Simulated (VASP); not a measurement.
# Ge (Imma) in VASP: notebook, part 2 of 2

VASP 6.6.1. The steps go on from the part before.

**4. Single point, PBE**

INCAR reads:

```
PREC = Accurate ; ENCUT = 500
EDIFF = 1E-6 ; ISMEAR = 0
SIGMA = 0.1 ; LREAL = F
LASPH = T ; NELM = 120
ALGO = Normal ; ISIF = 2
LWAVE = F ; LCHARG = F
GGA = PE ; NBANDS = 36
GGA_COMPAT = F
```

KPOINTS reads:

```
regular mesh
0
Gamma
  10 8 10
```

POSCAR reads:

```
Ge
1.0
    4.0619603514      0.0000000000      0.0000000000
    0.0000000000      5.7444794188      0.0000000000
    0.0000000000      0.0000000000      4.0877770704
Ge
4
Direct
    0.0000000000      0.0000000000      0.0000000000
    0.5000000000      0.5000000000      0.5000000000
    0.0000000000      0.2500000000      0.5000000000
    0.5000000000      0.7500000000      0.0000000000
```

Potentials or basis: VASP PAW PBE potentials, release 64 (Ge_d).

Command:

```
cat potpaw_PBE.64/Ge_d/POTCAR > POTCAR
mpirun -np 1 vasp_std > vasp.out
```

OUTCAR:

```text
PREC = Accurate
   ENCUT = 500
   EDIFF = 1E-6
   ISMEAR = 0
   LREAL = F
   LASPH = T
   NELM = 120
   ISIF = 2
   GGA = PE

 ion  position               nearest neighbor table
   1  0.000  0.000  0.000-   4 2.49   4 2.49   3 2.50   3 2.50
   2  0.500  0.500  0.500-   3 2.49   3 2.49   4 2.50   4 2.50
   3  0.000  0.250  0.500-   2 2.49   2 2.49   1 2.50   1 2.50
   4  0.500  0.750  0.000-   1 2.49   1 2.49   2 2.50   2 2.50

  LATTYP: Found a simple orthorhombic cell.
 ALAT       =     4.0619603514
 B/A-ratio  =     1.0063557290
 C/A-ratio  =     1.4142135624

  Lattice vectors:

 A1 = (  -4.0619603514,   0.0000000000,   0.0000000000)
 A2 = (   0.0000000000,   0.0000000000,   4.0877770704)
 A3 = (   0.0000000000,   5.7444794188,   0.0000000000)

Analysis of symmetry for initial positions (statically):
=====================================================================
 Subroutine PRICEL returns following result:

  LATTYP: Found a body centered orthorhombic cell.
 ALAT       =     4.0619603514
 B/A-ratio  =     1.0063557290
 C/A-ratio  =     1.4142135624

  Lattice vectors:

 A1 = (   2.0309801757,   2.8722397094,   2.0438885352)
 A2 = (  -2.0309801757,   2.8722397094,  -2.0438885352)
 A3 = (  -2.0309801757,  -2.8722397094,   2.0438885352)

   2 primitive cells build up your supercell.

 Routine SETGRP: Setting up the symmetry group for a
 simple orthorhombic supercell.

 Subroutine GETGRP returns: Found  8 space group operations
 (whereof  4 operations were pure point group operations)
 out of a pool of  8 trial point group operations.

The static configuration has the point symmetry C_2v.
 The point group associated with its full space group is D_2h.

Analysis of symmetry for dynamics (positions and initial velocities):
[... 131 lines left out ...]
   ISYM   =      2    0-nonsym 1-usesym 2-fastsym
   POTIM  = 0.5000    time-step for ionic-motion
   TEBEG  =    0.0;   TEEND  =   0.0 temperature during run
   PSTRESS=    0.0 pullay stress
   NELECT =      56.0000    total number of electrons
   NUPDOWN=      -1.0000    fix difference up-down
   EMIN   =  10.00;   EMAX   =-10.00  energy-range for DOS
   EFERMI =   0.00;   METHOD = LEGACY
   ISMEAR =     0;   SIGMA  =   0.10  broadening in eV -4-tet -1-fermi 0-gaus
   EFERMI_NEDOS =   21; number of points for ismear=-14 and -15
   IALGO  =     38    algorithm
   IMIX   =      4    mixing-type and parameters
     AMIX     =   0.40;   BMIX     =  1.00
     AMIX_MAG =   1.60;   BMIX_MAG =  1.00
  volume/ion in A,a.u.               =      23.85       160.92
  Fermi-wavevector in a.u.,A,eV,Ry     =   1.370818  2.590470 25.567262  1.879141
  Thomas-Fermi vector in A             =   2.496570
   LORBIT       =      0    0 simple, 1 ext, 2 COOP (PROOUT), +10 PAW based schemes
   GGA     = PE    functional components
   LHFCALC =     F    Hartree Fock is set to
   AEXX    =    0.0000 exact exchange contribution
   IVDW    =     0    specifies the selected vdW correction
   LEPSILON=     F    determine dielectric tensor
   LRPA    =     F    only Hartree local field effects (RPA)
 non-spin polarized calculation
 Gauss-broadening in eV      SIGMA  =   0.10
  energy-cutoff  :      500.00
  volume of cell :       95.38
 maximum number of plane-waves:      2449
 NGX is ok and might be reduce to    30

 number of electron      55.9999943 magnetization

 Free energy of the ion-electron system (eV)
  ---------------------------------------------------
  ext. energy  EPLUGINS =         0.00000000
  ---------------------------------------------------
  free energy    TOTEN  =       -18.07086505 eV

  energy without entropy =      -18.07015175  energy(sigma->0) =      -18.07050840

 E-fermi :   4.4942     XC(G=0):  -9.6810

 val. band max:        4.4878774855   @ k =   0.0000   0.0000   0.0000
 cond. band min:       4.4943482098   @ k =   0.0000   0.0000   0.0000
 fundamental gap:      0.0064707242
 Fermi energy:         4.4941631047

 k-point     1 :       0.0000    0.0000    0.0000
  band No.  band energies     occupation
      1     -20.2819      2.00000
      2     -20.2778      2.00000
      3     -20.2530      2.00000
      4     -20.2505      2.00000
      5     -20.2472      2.00000
      6     -20.2181      2.00000
[... 925 lines left out ...]
     35      11.7736      0.00000
     36      11.7736      0.00000

 [... further k-points ...]
[... 5 lines left out ...]
  --------------------------------------------------------------------------------------
  -------------------------------------------------------------------------------------
  Total        0.2713439      0.1022275     -0.2739718      0.0000000      0.0000000      0.0000000
  in kB        4.5578193      1.7171370     -4.6019602      0.0000000      0.0000000      0.0000000
  external PRESSURE =       0.5576654 kB  Pullay stress =       0.0000000 kB

 VOLUME and BASIS-vectors are now :
 -----------------------------------------------------------------------------
  energy-cutoff  :      500.00
  volume of cell :       95.38
      direct lattice vectors                 reciprocal lattice vectors
     4.061960351  0.000000000  0.000000000     0.246186549  0.000000000  0.000000000
     0.000000000  5.744479419  0.000000000     0.000000000  0.174080178  0.000000000
     0.000000000  0.000000000  4.087777070     0.000000000  0.000000000  0.244631736

 POSITION                                       TOTAL-FORCE (eV/Angst)
 -----------------------------------------------------------------------------------
      0.00000      0.00000      0.00000         0.000000      0.047965     -0.000000
      2.03098      2.87224      2.04389        -0.000000      0.047965     -0.000000
      0.00000      1.43612      2.04389         0.000000     -0.047965      0.000000
      2.03098      4.30836      0.00000         0.000000     -0.047965      0.000000
 -----------------------------------------------------------------------------------
    total drift:                                0.000000      0.000000      0.000000

  FREE ENERGIE OF THE ION-ELECTRON SYSTEM (eV)
  ---------------------------------------------------
  free  energy   TOTEN  =       -18.0708650500 eV

  energy  without entropy=      -18.0701517536  energy(sigma->0) =      -18.07050840
```

It took 9.6 min on 1 thread of Oxide Virtual Turin-like, shared host; peak memory 0.45 GiB.

What came out:

| Item | Value |
| --- | --- |
| Free energy | -18.0709 eV |
| Pressure | 0.1 GPa |
| Largest force | 0.048 eV/Å |
| Band gap on the k mesh | 0.01 eV |

Forces in eV/Å, atoms in the order of the input:
```
Ge   0.000  0.048  0.000
Ge   0.000  0.048  0.000
Ge   0.000 -0.048  0.000
Ge   0.000 -0.048  0.000
```

Levels at points of the mesh, in eV from the valence-band top:
```
           k point  band 26  band 27  band 28  band 29  band 30  band 31
(0.00, 0.00, 0.00)    -0.43    -0.01     0.00     0.02     0.77     0.84
(0.50, 0.00, 0.00)    -3.61    -1.44    -1.44     1.81     1.81     4.65
(0.00, 0.50, 0.00)    -1.94    -1.89    -1.89     1.05     1.05     2.62
(0.50, 0.50, 0.00)    -1.35    -1.33    -1.33     0.01     0.01     3.68
(0.00, 0.00, 0.50)    -3.62    -1.42    -1.42     1.88     1.88     4.71
(0.50, 0.00, 0.50)    -2.88    -2.88    -2.88     0.83     0.83     0.83
(0.00, 0.50, 0.50)    -1.32    -1.29    -1.29     0.06     0.06     3.72
(0.50, 0.50, 0.50)    -3.66    -3.66    -3.66     4.15     4.15     4.15
```

A k mesh can miss the band edges.

**5. The runs side by side**

| cell | k mesh | gap on the mesh (eV) | pressure (GPa) | largest force (eV/Å) |
| --- | --- | --- | --- | --- |
| a = 4.062, b = 5.744, c = 4.088 Å, 4 atoms, atomic positions A | 4 × 4 × 4 | 0.01 | 0.5 | 0.06 |
| a = 4.062, b = 5.744, c = 4.081 Å, 4 atoms, atomic positions B | 10 × 8 × 10 | none | 0.2 | - |
| a = 4.062, b = 5.744, c = 4.088 Å, 4 atoms, atomic positions A | 10 × 8 × 10 | 0.01 | 0.1 | 0.05 |

Alike in all rows: task single point; level PBE; potentials or basis VASP PAW PBE potentials, release 64 (Ge_d); no spin polarisation; cutoff (eV) 500; smearing gaussian 0.1 eV.

Caveats: the smearing spreads over this small gap (at least some runs); semilocal functionals underestimate gaps, and a narrow one can read as zero (at least some runs).

Absolute energies hang on the potentials; compare differences alone.

The gap in the log of VASP goes by the Fermi energy; the results here count the filled bands.